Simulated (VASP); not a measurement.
# Si30B (a cell with a defect) in VASP: notebook

Si30B (a cell with a defect) is run at these levels: PBE; tasks: single point.

Everything below comes from runs of VASP 6.6.1. Logs are shortened: lines on timing, memory, paths and dates and some standing lists are left out, and cuts for length are marked.

### Step 1. The cell of the first run

The cell holds a defect, 31 atoms: a = 9.474 Å, b = 9.474 Å, c = 9.474 Å, α = 109.47°, β = 109.47°, γ = 109.47°.

### Step 2. Single point, PBE, collinear spin

INCAR reads:

```
PREC = Accurate ; ENCUT = 420
EDIFF = 1E-6 ; ISMEAR = -1
SIGMA = 0.01 ; LREAL = Auto
LASPH = T ; NELM = 200
ALGO = Normal ; ISIF = 2
LWAVE = F ; LCHARG = F
ISPIN = 2 ; MAGMOM = 0.01 0 0 0.01 0.01 0.01 0.01 0.01 0.01 0 0 0.01 0 0.01 0 0.01 0.01 0 0 0.01 0.01 0.01 0.17 0 0.01 0 0 0.01 0 0.01 0.04
LORBIT = 11 ; NUPDOWN = 1.0
GGA = PE ; NBANDS = 86
GGA_COMPAT = F
```

KPOINTS reads:

```
regular mesh
0
Gamma
  1 1 1
```

POSCAR reads:

```
Si30B
1.0
   -5.4697269700      5.4697269700      5.4697269700
    5.4697269700     -5.4697269700      5.4697269700
    5.4697269700      5.4697269700     -5.4697269700
Si B
30 1
Direct
    0.0064612914      0.0104021646      0.2496944560
    0.0033908457      0.2525562990      0.0040104378
    0.0160933079      0.5057633617      0.7351174057
   -0.0055271497      0.7611783957      0.4999913186
    0.2525541965      0.0078502090      0.0039757012
    0.2571432738      0.2606290968      0.7511598883
    0.2471806193      0.7415082183      0.2464746426
    0.5006274564     -0.0054042003      0.7535666812
    0.4718513400      0.2663610100      0.5003865851
    0.4975610327      0.5056893178      0.2856335442
    0.4998268680      0.7487997157     -0.0034212859
    0.7437048544      0.0172374235      0.5002669265
    0.7807304685      0.2705688068      0.2647199774
    0.7488924077      0.5040955454     -0.0042124589
    0.7102467859      0.7190128541      0.7135862579
   -0.0043372366      0.0139722696      0.5003222309
    0.0682070608      0.2923794933      0.2900587193
    0.0002125335      0.4965969992     -0.0124274028
   -0.0080054270      0.7493926155      0.7437960838
    0.2485389138     -0.0049707234      0.2498017739
    0.2571778277      0.2646929194      0.0137013237
    0.2788081578      0.5022573366      0.7110457289
    0.2422343030      0.7580552965      0.4999026487
    0.5123777686      0.0088255776      0.0124583915
    0.4989324906      0.2449704542      0.7506063872
    0.5012262065      0.7481562649      0.2565873960
    0.7448429368     -0.0083865246      0.7439160167
    0.7418505571      0.2734086195      0.5000550329
    0.7486018996      0.5057257913      0.2558471397
    0.7440088915      0.7516792927     -0.0131399612
    0.3794044038      0.4428719227      0.5022126360
```

Potentials or basis: VASP PAW PBE potentials, release 64 (Si, B).

Command:

```sh
cat potpaw_PBE.64/Si/POTCAR potpaw_PBE.64/B/POTCAR > POTCAR
mpirun -np 1 vasp_gam > vasp.out
```

OUTCAR:

```text
PREC = Accurate
   ENCUT = 420
   EDIFF = 1E-6
   ISMEAR = -1
   LREAL = Auto
   LASPH = T
   NELM = 200
   ISIF = 2
   ISPIN = 2
   LORBIT = 11
   NUPDOWN = 1.0
   GGA = PE

 ion  position               nearest neighbor table
   1  0.006  0.010  0.250-  20 2.35  17 2.40  16 2.40  30 2.48
   2  0.003  0.253  0.004-  21 2.34  18 2.38  17 2.43  27 2.46
   3  0.016  0.506  0.735-  28 2.37  19 2.37  18 2.47  22 2.58
   4  0.994  0.761  0.500-  29 2.36  19 2.36  23 2.36  16 2.39
   5  0.253  0.008  0.004-  20 2.38  21 2.39  24 2.43  19 2.46
   6  0.257  0.261  0.751-  25 2.35  22 2.40  16 2.40  21 2.47
   7  0.247  0.742  0.246-  26 2.36  23 2.37  18 2.37  20 2.39
   8  0.501  0.995  0.754-  27 2.35  23 2.37  24 2.37  25 2.39
   9  0.472  0.266  0.500-  31 2.13  25 2.38  20 2.38  28 2.54
  10  0.498  0.506  0.286-  26 2.39  21 2.40  29 2.49
  11  0.500  0.749  0.997-  30 2.34  24 2.38  22 2.43  26 2.46
  12  0.744  0.017  0.500-  26 2.40  27 2.40  16 2.40  28 2.43
  13  0.781  0.271  0.265-  28 2.37  29 2.37  24 2.47  17 2.58
  14  0.749  0.504  0.996-  25 2.38  30 2.39  18 2.43  29 2.46
  15  0.710  0.719  0.714-  27 2.40  30 2.40  19 2.49
  16  0.996  0.014  0.500-   4 2.39  12 2.40   6 2.40   1 2.40
  17  0.068  0.292  0.290-   1 2.40   2 2.43  31 2.47  13 2.58
  18  0.000  0.497  0.988-   7 2.37   2 2.38  14 2.43   3 2.47
  19  0.992  0.749  0.744-   4 2.36   3 2.37   5 2.46  15 2.49
  20  0.249  0.995  0.250-   1 2.35   9 2.38   5 2.38   7 2.39
  21  0.257  0.265  0.014-   2 2.34   5 2.39  10 2.40   6 2.47
  22  0.279  0.502  0.711-   6 2.40  11 2.43  31 2.45   3 2.58
  23  0.242  0.758  0.500-   4 2.36   7 2.37   8 2.37
  24  0.512  0.009  0.012-   8 2.37  11 2.38   5 2.43  13 2.47
  25  0.499  0.245  0.751-   6 2.35   9 2.38  14 2.38   8 2.39
  26  0.501  0.748  0.257-   7 2.36  10 2.39  12 2.40  11 2.46
  27  0.745  0.992  0.744-   8 2.35  15 2.40  12 2.40   2 2.46
  28  0.742  0.273  0.500-   3 2.37  13 2.37  12 2.43   9 2.54
  29  0.749  0.506  0.256-   4 2.36  13 2.37  14 2.46  10 2.49
  30  0.744  0.752  0.987-  11 2.34  14 2.39  15 2.40   1 2.48
  31  0.379  0.443  0.502-   9 2.13  22 2.45  17 2.47

  LATTYP: Found a body centered cubic cell.
 ALAT       =    10.9394539400

  Lattice vectors:

 A1 = (  -5.4697269700,   5.4697269700,   5.4697269700)
 A2 = (   5.4697269700,  -5.4697269700,   5.4697269700)
 A3 = (   5.4697269700,   5.4697269700,  -5.4697269700)

Analysis of symmetry for initial positions (statically):
=====================================================================
 Subroutine PRICEL returns:
 Original cell was already a primitive cell.

 Routine SETGRP: Setting up the symmetry group for a
 body centered cubic supercell.

[... 209 lines left out ...]
  ---------------------------------------------------
  free energy    TOTEN  =      -160.47007757 eV

  energy without entropy =     -160.47007756  energy(sigma->0) =     -160.47007757

 E-fermi :   5.1322     XC(G=0):  -9.1932

 val. band max:        5.3578082160   @ k =   0.0000   0.0000   0.0000
 cond. band min:       5.6894777677   @ k =   0.0000   0.0000   0.0000
 fundamental gap:      0.3316695517
 Fermi energy:         5.5454703755

 spin component 1

 k-point     1 :       0.0000    0.0000    0.0000
  band No.  band energies     occupation
      1      -6.4096      1.00000
      2      -4.7286      1.00000
      3      -4.6785      1.00000
      4      -4.6157      1.00000
      5      -4.4978      1.00000
      6      -4.4968      1.00000
[... 65 lines left out ...]
     72       7.3761      0.00000
     73       7.5251      0.00000
 Fermi energy:         5.1321515142

 spin component 2

 k-point     1 :       0.0000    0.0000    0.0000
  band No.  band energies     occupation
      1      -6.3814      1.00000
      2      -4.6991      1.00000
      3      -4.6560      1.00000
      4      -4.5940      1.00000
      5      -4.4769      1.00000
      6      -4.4702      1.00000
[... 65 lines left out ...]
     72       7.4020      0.00000
     73       7.5635      0.00000
 [bands above 73 left out]

------------------------ aborting loop because EDIFF is reached ----------------------------------------

  FORCE on cell =-STRESS in cart. coord.  units (eV):
  Direction    XX          YY          ZZ          XY          YZ          ZX
  --------------------------------------------------------------------------------------
  -------------------------------------------------------------------------------------
  Total      -16.5131444    -16.4428609    -18.9686821     -4.5389458     -5.4824287      5.2588891
  in kB      -40.4188009    -40.2467697    -46.4291576    -11.1098615    -13.4192004     12.8720482
  external PRESSURE =     -42.3649094 kB  Pullay stress =       0.0000000 kB

 VOLUME and BASIS-vectors are now :
 -----------------------------------------------------------------------------
  energy-cutoff  :      420.00
  volume of cell :      654.57
      direct lattice vectors                 reciprocal lattice vectors
    -5.469726970  5.469726970  5.469726970     0.000000000  0.091412241  0.091412241
     5.469726970 -5.469726970  5.469726970     0.091412241  0.000000000  0.091412241
     5.469726970  5.469726970 -5.469726970     0.091412241  0.091412241  0.000000000

 POSITION                                       TOTAL-FORCE (eV/Angst)
 -----------------------------------------------------------------------------------
      1.38732      1.34420     -1.27352        -0.001404      0.001278      0.018082
      1.38480     -1.34093      1.37803         0.011297      0.004214     -0.005085
      6.69925      1.34253     -1.16648         0.021802     -0.005092      0.007968
      1.45876      4.01087      6.86812        -0.008321      0.007365      0.001546
     -1.31672      1.36021      1.40259         0.018581      0.004141     -0.002357
      4.12771      4.08957     -1.27657        -0.000127      0.002474      0.016314
[... 23 lines left out ...]
      5.43981      5.35590      2.78315         0.012552      0.008854     -0.008867
      3.09412      2.39982      1.75066         0.042561     -0.034818      0.001642
 -----------------------------------------------------------------------------------
    total drift:                                0.003774     -0.004062     -0.004060

  FREE ENERGIE OF THE ION-ELECTRON SYSTEM (eV)
  ---------------------------------------------------
  free  energy   TOTEN  =      -160.4700775667 eV

  energy  without entropy=     -160.4700775639  energy(sigma->0) =     -160.47007757

 total charge

# of ion       s       p       d       tot
------------------------------------------
    1        0.753   0.901   0.000   1.654
    2        0.744   0.911   0.000   1.655
    3        0.751   0.873   0.000   1.624
    4        0.741   0.937   0.000   1.677
    5        0.747   0.896   0.000   1.643
    6        0.753   0.901   0.000   1.654
[... 23 lines left out ...]
   30        0.756   0.899   0.000   1.655
   31        0.685   0.805   0.000   1.490
--------------------------------------------------
tot         23.245  27.455   0.000  50.700

 magnetization (x)

# of ion       s       p       d       tot
------------------------------------------
    1        0.001   0.009   0.000   0.010
    2        0.000   0.001   0.000   0.001
    3       -0.000   0.001   0.000   0.001
    4       -0.001   0.003   0.000   0.002
    5        0.002   0.002   0.000   0.004
    6        0.000   0.009   0.000   0.009
[... 23 lines left out ...]
   30        0.005   0.004   0.000   0.009
   31        0.008   0.027   0.000   0.035
--------------------------------------------------
tot          0.072   0.227   0.000   0.298
```

OSZICAR:

```text
N       E                     dE             d eps       ncg     rms          rms(c)
DAV:   1     0.531565875723E+03    0.53157E+03   -0.47049E+04   344   0.105E+03
DAV:   2    -0.974830892623E+02   -0.62905E+03   -0.58459E+03   472   0.188E+02
DAV:   3    -0.161356002805E+03   -0.63873E+02   -0.61925E+02   432   0.547E+01
DAV:   4    -0.163070082305E+03   -0.17141E+01   -0.17016E+01   408   0.109E+01
DAV:   5    -0.163113473040E+03   -0.43391E-01   -0.43180E-01   432   0.180E+00    0.174E+01
DAV:   6    -0.161107982639E+03    0.20055E+01   -0.24479E+00   396   0.353E+00    0.104E+01
DAV:   7    -0.160452277230E+03    0.65571E+00   -0.22741E+00   386   0.343E+00    0.172E+00
DAV:   8    -0.160462395049E+03   -0.10118E-01   -0.25051E-01   380   0.133E+00    0.926E-01
DAV:   9    -0.160465939265E+03   -0.35442E-02   -0.25832E-02   432   0.401E-01    0.535E-01
DAV:  10    -0.160468209206E+03   -0.22699E-02   -0.42595E-03   374   0.172E-01    0.285E-01
DAV:  11    -0.160469507192E+03   -0.12980E-02   -0.14531E-03   366   0.980E-02    0.113E-01
DAV:  12    -0.160469967207E+03   -0.46002E-03   -0.38330E-04   350   0.556E-02    0.528E-02
DAV:  13    -0.160470051181E+03   -0.83974E-04   -0.88598E-05   372   0.256E-02    0.273E-02
DAV:  14    -0.160470071144E+03   -0.19963E-04   -0.19238E-05   356   0.120E-02    0.103E-02
DAV:  15    -0.160470076989E+03   -0.58451E-05   -0.89376E-06   360   0.832E-03    0.363E-03
DAV:  16    -0.160470077567E+03   -0.57775E-06   -0.61439E-07   172   0.249E-03
   1 F= -.16047008E+03 E0= -.16047008E+03  d E =-.279759E-08  mag=     1.0000
```

stdout:

```text
POSCAR found type information on POSCAR SiB
 POSCAR found :  2 types and      31 ions
 scaLAPACK will be used
 LDA part: xc-table for (Slater+PW92), standard interpolation
 POSCAR, INCAR and KPOINTS ok, starting setup
 FFT: planning ... GRIDC
 FFT: planning ... GRID_SOFT
 FFT: planning ... GRID
 WAVECAR not read
 entering main loop
```

It took 2.6 min on 1 thread of Intel Xeon (Emerald Rapids), shared host; peak memory 0.73 GiB.

Results:

```
Free energy                                           : -160.4701 eV
Pressure                                              : -4.2 GPa
Largest force                                         : 0.055 eV/Å
Net moment                                            : 1.00 μB per cell
Site moments                                          : Si +0.01, +0.00, -0.00, +0.15 (each value once); B +0.04 μB
Valence electrons inside the program's atomic spheres : Si 1.65, 1.66, 1.62, 1.68, 1.64, 1.67, 1.58, 1.56 (each value once); B 1.49
```

Forces in eV/Å, atoms in the order of the input:
```
Si  -0.001  0.001  0.018
Si   0.011  0.004 -0.005
Si   0.022 -0.005  0.008
Si  -0.008  0.007  0.002
Si   0.019  0.004 -0.002
Si   0.000  0.002  0.016
Si   0.013  0.005  0.008
Si  -0.006 -0.012  0.007
Si  -0.023  0.023 -0.012
Si   0.008 -0.002  0.002
Si  -0.005 -0.011 -0.007
Si   0.004 -0.005 -0.019
Si   0.003 -0.023  0.008
Si  -0.005 -0.019 -0.004
Si   0.001 -0.010 -0.002
Si   0.005 -0.004 -0.007
Si  -0.020  0.009 -0.009
Si  -0.013  0.022 -0.009
Si  -0.021  0.003  0.014
Si   0.009  0.012  0.003
Si  -0.008 -0.012 -0.009
Si  -0.015  0.023 -0.003
Si   0.022 -0.024  0.014
Si  -0.021  0.014 -0.009
Si  -0.013 -0.010  0.004
Si  -0.008  0.003 -0.003
Si  -0.003  0.009 -0.002
Si   0.002 -0.001 -0.010
Si  -0.002  0.021  0.015
Si   0.013  0.009 -0.009
B    0.043 -0.035  0.002
```

Caveat: the k points lie up to 0.81 Å⁻¹ apart, too coarse for converged energies, forces and pressures; the total moment is fixed, so each spin has its own Fermi level and the state may be an excited one.

[end of part 1 of 2]
